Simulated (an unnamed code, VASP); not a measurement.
## Two plane-wave programs on KBr

```
CELL_PARAMETERS angstrom
3.79822 0.00000 0.00000
0.00000 3.79822 0.00000
0.00000 0.00000 7.59645
ATOMIC_POSITIONS crystal
K 0.00000 0.00000 0.00000
K 0.00000 0.00000 0.50000
Br 0.50000 0.50000 0.25000
Br 0.50000 0.50000 0.75000
```

Change from the starting cell: mode 4 frozen in at +0.000 Å, equal normal strain along x, y and z -0.0083.

Alike in both runs: task single point; functional LDA; k mesh 6 × 6 × 4; occupations gaussian, width 0.05 eV; no spin polarisation.

|  | VASP | unnamed code |
| --- | --- | --- |
| version | VASP 6.6.1 | unnamed code |
| potentials or method | VASP PAW LDA potentials, release 64 (K_sv, Br) | scalar-relativistic, plane waves, PAW |
| plane-wave cutoff (eV) | 520 | 420 |
| valence electrons in the cell | 32 | 32 |

|  | VASP | unnamed code | unnamed code less VASP |
| --- | --- | --- | --- |
| gap on the k mesh at the Fermi level (eV) | 4.14 | 4.13 | -0.011 |
| least direct gap on the mesh (eV) | 4.47 | 4.46 | -0.012 |
| pressure (GPa) | 0.7 | 0.6 | -0.12 |

LDA's correlation is that of Perdew and Zunger in VASP and of Perdew and Wang (1992) in the unnamed code.

How long it took:

|  | VASP | unnamed code |
| --- | --- | --- |
| wall time | not given | 3.5 s |
| run on | 1 core | 1 thread |
| processor | Intel Xeon Platinum 8259CL (Skylake/Cascade Lake) | Arm Neoverse V1 |
| launch command | `mpirun -np 1 vasp_std > vasp.out` | `dft run input.yaml --threads 1 --pin off --max-ram 2048MiB --backend cpu --events-out ev --progress --plain --runs-dir out` |

Each time is that of a single run on a host shared with other jobs, which can slow it. A run may also have computed things that aren't shown. The unnamed code was a development build. These times show the scale of the cost.
